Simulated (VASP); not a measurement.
# V2H (C2/m) in VASP: a series of runs, part 2 of 2

VASP 6.6.1. The steps go on from the part before.

## 3. Single point, PBEsol (uniaxial strain along c: -6.0 %, then relaxed in part)

INCAR reads:

```
PREC = Accurate
ENCUT = 520
EDIFF = 1E-7
ISMEAR = 0
SIGMA = 0.1
LREAL = F
LASPH = T
NELM = 100
ALGO = Normal
ISIF = 2
LWAVE = F
LCHARG = F
GGA = PS
NBANDS = 36
```

KPOINTS reads:

```
Automatic mesh
0
Gamma
  8 12 8
```

POSCAR reads:

```
V2H
1.0
    4.5153672511      0.0000000000      0.0465551597
    0.0000000000      2.9529743614      0.0000000000
   -0.5291209322      0.0000000000      4.1057515647
V H
4 2
Direct
    0.7674986652      0.0000000000      0.7318580893
    0.2325013348      0.0000000000      0.2681419107
    0.2674986652      0.5000000000      0.7318580893
    0.7325013348      0.5000000000      0.2681419107
    0.5000000000      0.0000000000      0.0000000000
    0.0000000000      0.5000000000      0.0000000000
```

Potentials or basis: VASP PAW PBE potentials, release 64 (V_sv, H).

On the command line:

```console
> cat potpaw_PBE.64/V_sv/POTCAR potpaw_PBE.64/H/POTCAR > POTCAR
> mpirun -np 1 vasp_std > vasp.out
```

OUTCAR:

```text
PREC = Accurate
   ENCUT = 520
   EDIFF = 1E-7
   ISMEAR = 0
   LREAL = F
   LASPH = T
   NELM = 100
   ISIF = 2
   GGA = PS

 ion  position               nearest neighbor table
   1  0.767  0.000  0.732-   5 1.73   4 2.41   4 2.41   4 2.69   4 2.69   3 2.70   3 2.70   3 2.70
                             3 2.70   2 2.87   2 2.90
   2  0.233  0.000  0.268-   5 1.73   3 2.41   3 2.41   3 2.69   3 2.69   4 2.70   4 2.70   4 2.70
                             4 2.70   1 2.87   1 2.90
   3  0.267  0.500  0.732-   6 1.73   2 2.41   2 2.41   2 2.69   2 2.69   1 2.70   1 2.70   1 2.70
                             1 2.70   4 2.87   4 2.90
   4  0.733  0.500  0.268-   6 1.73   1 2.41   1 2.41   1 2.69   1 2.69   2 2.70   2 2.70   2 2.70
                             2 2.70   3 2.87   3 2.90
   5  0.500  0.000  0.000-   1 1.73   2 1.73
   6  0.000  0.500  0.000-   3 1.73   4 1.73

  LATTYP: Found a simple monoclinic cell.
 ALAT       =     4.1397058920
 B/A-ratio  =     0.7133295066
 C/A-ratio  =     1.0908038791
 COS(beta)  =    -0.1175840042

  Lattice vectors:

 A1 = (  -0.5291209322,   0.0000000000,   4.1057515647)
 A2 = (   0.0000000000,  -2.9529743614,   0.0000000000)
 A3 = (   4.5153672511,   0.0000000000,   0.0465551597)

[... 208 lines left out ...]
 Fermi energy:        10.1277904826

 k-point     1 :       0.0000    0.0000    0.0000
  band No.  band energies     occupation
      1     -53.5164      2.00000
      2     -53.3669      2.00000
      3     -53.2340      2.00000
      4     -53.1550      2.00000
      5     -27.9132      2.00000
      6     -27.8426      2.00000
[... 925 lines left out ...]
     35      12.7502      0.00000
     36      12.9252      0.00000

 [... further k-points ...]

------------------------ aborting loop because EDIFF is reached ----------------------------------------

  FORCE on cell =-STRESS in cart. coord.  units (eV):
  Direction    XX          YY          ZZ          XY          YZ          ZX
  --------------------------------------------------------------------------------------
  -------------------------------------------------------------------------------------
  Total        0.2121765      0.0698248      4.8379751      0.0000000      0.0000000     -0.9456765
  in kB        6.2013427      2.0407895    141.4008809      0.0000000      0.0000000    -27.6395574
  external PRESSURE =      49.8810044 kB  Pullay stress =       0.0000000 kB

 VOLUME and BASIS-vectors are now :
 -----------------------------------------------------------------------------
  energy-cutoff  :      520.00
  volume of cell :       54.82
      direct lattice vectors                 reciprocal lattice vectors
     4.515367251  0.000000000  0.046555160     0.221172050  0.000000000  0.028503128
     0.000000000  2.952974361  0.000000000     0.000000000  0.338641613  0.000000000
    -0.529120932  0.000000000  4.105751565    -0.002507872  0.000000000  0.243237570

 POSITION                                       TOTAL-FORCE (eV/Angst)
 -----------------------------------------------------------------------------------
      3.07830      0.00000      3.04056         0.005623     -0.000000      0.003081
      0.90795      0.00000      1.11175        -0.005623      0.000000     -0.003081
      0.82061      1.47649      3.01728         0.005623      0.000000      0.003081
      3.16563      1.47649      1.13503        -0.005623     -0.000000     -0.003081
      2.25768      0.00000      0.02328         0.000000      0.000000     -0.000000
      0.00000      1.47649      0.00000         0.000000      0.000000     -0.000000
 -----------------------------------------------------------------------------------
    total drift:                                0.000000      0.000000      0.000000

  FREE ENERGIE OF THE ION-ELECTRON SYSTEM (eV)
  ---------------------------------------------------
  free  energy   TOTEN  =       -46.1026803985 eV

  energy  without entropy=      -46.0831614836  energy(sigma->0) =      -46.09292094
```

OSZICAR:

```text
N       E                     dE             d eps       ncg     rms          rms(c)
DAV:   1     0.811547789481E+03    0.81155E+03   -0.32177E+04 17168   0.177E+03
DAV:   2    -0.130679725252E+02   -0.82462E+03   -0.80930E+03 17192   0.600E+02
DAV:   3    -0.522238972252E+02   -0.39156E+02   -0.37713E+02 20960   0.149E+02
DAV:   4    -0.530435956221E+02   -0.81970E+00   -0.81403E+00 20840   0.215E+01
DAV:   5    -0.530559029731E+02   -0.12307E-01   -0.12296E-01 20468   0.269E+00    0.459E+01
DAV:   6    -0.462761540569E+02    0.67797E+01   -0.32603E+01 18064   0.437E+01    0.618E+00
DAV:   7    -0.461490595453E+02    0.12709E+00   -0.70028E-01 20700   0.562E+00    0.269E+00
DAV:   8    -0.461032584501E+02    0.45801E-01   -0.87266E-02 19580   0.249E+00    0.723E-01
DAV:   9    -0.461027796855E+02    0.47876E-03   -0.93045E-03 20296   0.702E-01    0.126E-01
DAV:  10    -0.461027012913E+02    0.78394E-04   -0.66369E-04 19612   0.237E-01    0.446E-02
DAV:  11    -0.461026820552E+02    0.19236E-04   -0.13017E-04 22384   0.728E-02    0.124E-02
DAV:  12    -0.461026820713E+02   -0.16042E-07   -0.33587E-06 19912   0.161E-02    0.408E-03
DAV:  13    -0.461026804012E+02    0.16700E-05   -0.52294E-07 16060   0.444E-03    0.900E-04
DAV:  14    -0.461026803985E+02    0.27439E-08   -0.34218E-08 10352   0.181E-03
   1 F= -.46102680E+02 E0= -.46092921E+02  d E =-.195189E-01
```

stdout:

```text
POSCAR found type information on POSCAR V H
 POSCAR found :  2 types and       6 ions
 scaLAPACK will be used
 -----------------------------------------------------------------------------
|                                                                             |
|                                                                             |
|     You enforced a specific xc type in the INCAR file but a different       |
|     I HOPE YOU KNOW WHAT YOU ARE DOING!                                     |
|                                                                             |
 -----------------------------------------------------------------------------

 LDA part: xc-table for (Slater+PW92), standard interpolation
 POSCAR, INCAR and KPOINTS ok, starting setup
 FFT: planning ... GRIDC
 FFT: planning ... GRID_SOFT
 FFT: planning ... GRID
 WAVECAR not read
 entering main loop
```

It took 5.7 min on 1 thread of Intel Xeon 6975P-C (Granite Rapids), shared host; peak memory 0.43 GiB.

Results:

| Item | Value |
| --- | --- |
| Free energy | -46.1027 eV |
| Pressure | 5.0 GPa |
| Largest force | 0.006 eV/Å |
| Band gap on the k mesh | zero (band 27 reaches 11.51 eV, above the bottom of band 28 at 9.23 eV) |

Forces on the atoms (eV/Å):
```
V    0.006  0.000  0.003
V   -0.006  0.000 -0.003
V    0.006  0.000  0.003
V   -0.006  0.000 -0.003
H    0.000  0.000  0.000
H    0.000  0.000  0.000
```

Levels at points of the mesh, in eV from the Fermi level:
```
           k point  band 24  band 25  band 26  band 27  band 28  band 29  band 30  band 31
(0.00, 0.00, 0.00)    -1.18    -0.70    -0.32     0.07     0.83     1.12     1.48     1.79
(0.50, 0.00, 0.00)    -1.03    -0.89    -0.89     0.46     0.46     0.81     0.81     1.98
(0.00, 0.50, 0.00)    -1.45    -0.79    -0.79    -0.08    -0.08     0.70     0.70     1.65
(0.50, 0.50, 0.00)    -1.07    -0.68    -0.68    -0.60    -0.60     1.15     1.15     1.97
(0.00, 0.00, 0.50)    -0.57    -0.10     0.22     0.44     0.50     0.98     1.07     1.18
(0.50, 0.00, 0.50)    -0.95    -0.05    -0.05     0.27     0.27     0.86     0.86     1.01
(0.00, 0.50, 0.50)    -1.80    -0.99    -0.99    -0.62    -0.62     1.71     1.71     2.13
(0.50, 0.50, 0.50)    -1.11    -0.65    -0.65     1.38     1.38     1.50     1.50     2.45
```

Caveat: the cell differs from its parent crystal (uniaxial strain along c: -6.0 %, then relaxed in part); the PAW data sets were made with another functional, which shifts forces and pressure a little.
